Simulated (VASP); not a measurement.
Write the native input for VASP 6.6.1 that does the following.

- Task: single point
- Functional: PBEsol
- Potentials or basis: VASP PAW PBE potentials, release 64 (Li_sv, Mg)
- Cutoff: 650 eV
- k mesh: 4 × 4 × 4
- Occupations: gaussian, width 0.1 eV
- Spin: no spin polarisation
- Dipole correction: no
- Further INCAR settings: ALGO = Normal; EDIFF = 1e-06; NBANDS = 14; NELMDL = -8

The structure of Li3Mg lies in POSCAR:

```
Li3Mg
1.0
    4.3034420000      0.0000000000      0.0000000000
    0.0000000000      4.3034420000      0.0000000000
    0.0000000000      0.0000000000      8.3034420000
Li Mg
3 1
Direct
    0.5000000000      0.5000000000      0.0000000000
    0.5000000000      0.0000000000      0.2591360306
    0.0000000000      0.5000000000      0.2591360306
    0.0000000000      0.0000000000      0.0000000000
```

The input as run:

INCAR

```
SYSTEM = Li3Mg
  PREC = Accurate
  ENCUT = 650
  EDIFF = 1E-6
  ISMEAR = 0
  SIGMA = 0.1
  LREAL = .False.
  LASPH = .True.
  NELM = 120
  ALGO = Normal
  ISIF = 2
  LWAVE = .False.
  LCHARG = .True.
  GGA = PS
  LELF = .True.
  LVHAR = .True.
  NBANDS = 14
  GGA_COMPAT = .False.
  NELMDL = -8
```

KPOINTS

```
regular mesh
0
Gamma
  4 4 4
  0 0 0
```

Potentials or basis: VASP PAW PBE potentials, release 64 (Li_sv, Mg).

Launch:

```bash
$ cat potpaw_PBE.64/Li_sv/POTCAR potpaw_PBE.64/Mg/POTCAR > POTCAR
$ mpirun -np 1 vasp_std > vasp.out
```

Results of the run:

* Largest force: 0.065 eV/Å
* Band gap on the k mesh: zero (an odd number of electrons rules out a gap without spin polarisation)

Caveat: the k points lie up to 0.37 Å⁻¹ apart, too coarse for converged energies and pressures of a metal; there is no dipole correction, which matters where the two faces differ; the PAW data sets were made with another functional, which shifts forces and pressure a little.

It took 92 s on 1 thread of Intel Xeon 8481C, with other jobs on the host, peak memory 0.29 GiB.
